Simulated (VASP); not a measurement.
Input of a VASP 6.6.1 run:

File INCAR:

```
PREC = Accurate
ENCUT = 590
EDIFF = 1E-6
ISMEAR = -1
SIGMA = 0.05
LREAL = F
LASPH = T
NELM = 300
ALGO = All
ISIF = 2
LWAVE = F
LCHARG = T
GGA = PS
LVHAR = T
NBANDS = 63
GGA_COMPAT = F
ISEARCH = 1
KPAR = 4
```

File KPOINTS:

```
regular mesh
0
Gamma
  4 4 5
```

Contents of POSCAR:

```
Nb3Sn
1.0
    5.2821000000      0.0000000000      0.0000000000
    0.0000000000      5.2821000000      0.0000000000
    0.0000000000      0.0000000000      5.1764580000
Sn Nb
2 6
Direct
    0.5000000000      0.5000000000      0.5000000000
    0.0000000000      0.0000000000      0.0000000000
    0.0000000000      0.5000000000      0.2500000000
    0.0000000000      0.5000000000      0.7500000000
    0.5000000000      0.2431233913      0.0000000000
    0.7431233913      0.0000000000      0.5000000000
    0.5000000000      0.7568766087      0.0000000000
    0.2568766087      0.0000000000      0.5000000000
```

Potentials or basis: VASP PAW PBE potentials, release 64 (Sn_d, Nb_sv).

Run with:

```bash
$ cat potpaw_PBE.64/Sn_d/POTCAR potpaw_PBE.64/Nb_sv/POTCAR > POTCAR
$ mpirun -np 4 vasp_std > vasp.out
```

What does it give for the largest force?

0.005 eV/Å.

Estimate the band gap on the k mesh.

zero (bands 53 and 54 overlap by 0.81 eV).

Forces in eV/Å, atoms in the order of the input:
```
Sn   0.000  0.000  0.000
Sn   0.000  0.000  0.000
Nb   0.000  0.000  0.000
Nb   0.000  0.000  0.000
Nb   0.000  0.005  0.000
Nb   0.005  0.000  0.000
Nb   0.000 -0.005  0.000
Nb  -0.005  0.000  0.000
```

Caveat: the PAW data sets were made with another functional, which shifts forces and pressure a little; spin-orbit coupling is left out, which moves the levels of the heavy elements.

Run time: the PBEsol single point behind this (8 atoms in its input) took 3.6 min on 4 MPI ranks of AMD EPYC 7R13 (Zen 3). The host was shared, so the time is rough.
